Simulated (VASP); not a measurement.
Runs of VASP 6.6.1 on LaH3. The structure is that of space group Fm-3m (No. 225), or close to it. The cells are those of the table. 

```csv
level,potentials or basis,cell,gap on the mesh (eV),pressure (GPa)
r2SCAN+D3(BJ),"VASP PAW PBE potentials, release 64 (H, La)","a = 3.883 Å, angles 120.5, 120.5, 89.1°, 4 atoms",-,2.8
LDA,"VASP PAW LDA potentials, release 64 (H, La)","a = 3.902 Å, angles 120.5, 120.5, 89.1°, 4 atoms",none,(b)
r2SCAN+D3(BJ),"VASP PAW PBE potentials, release 64 (H, La)","a = 3.937 Å, angles 120.5, 120.5, 89.1°, 4 atoms",0.08,-0.7
r2SCAN,"VASP PAW PBE potentials, release 64 (H, La)","a = 3.924 Å, angles 120.5, 120.5, 89.1°, 4 atoms",(a),1.4
r2SCAN+D3(BJ),"VASP PAW PBE potentials, release 64 (H, La)","a = 3.910 Å, angles 120.5, 120.5, 89.1°, 4 atoms",0.04,(c)
LDA,"VASP PAW LDA potentials, release 64 (H, La)","a = 3.928 Å, angles 120.5, 120.5, 89.1°, 4 atoms",none,-3.4
LDA,"VASP PAW LDA potentials, release 64 (H, La)","a = 3.824 Å, angles 120.5, 120.5, 89.1°, 4 atoms",none,3.8
```

Alike in all rows: task single point; no spin polarisation; k mesh 8 × 8 × 8; cutoff (eV) 520; smearing gaussian 0.05 eV.

Question: Fill in the values left out.

Answer: (a) 0.06; (b) -1.9; (c) 1.0.

Caveats: spin-orbit coupling is left out, which moves the levels of the heavy elements; the PAW data sets were made with another functional, which shifts forces and pressure a little (some runs); three body term missing (some runs); pairwise dispersion overbinds metals, which lowers pressure and volume (some runs).

A k mesh can miss the band edges, and the runs leave out spin-orbit coupling on La.

A gap of «none» marks levels without a gap at the run's occupations.

Wall time of the runs with 4 atoms in the input: LDA single point (3 runs), 16 to 22 s each; r2SCAN+D3(BJ) single point (3 runs), 96 s to 1.7 min each; r2SCAN single point, 1.8 min. They ran on one MPI rank of Intel Xeon 6975P-C (Granite Rapids). Launch command: `mpirun -np 1 vasp_std > vasp.out`. This isn't a like-for-like benchmark. The hosts were shared with other jobs.
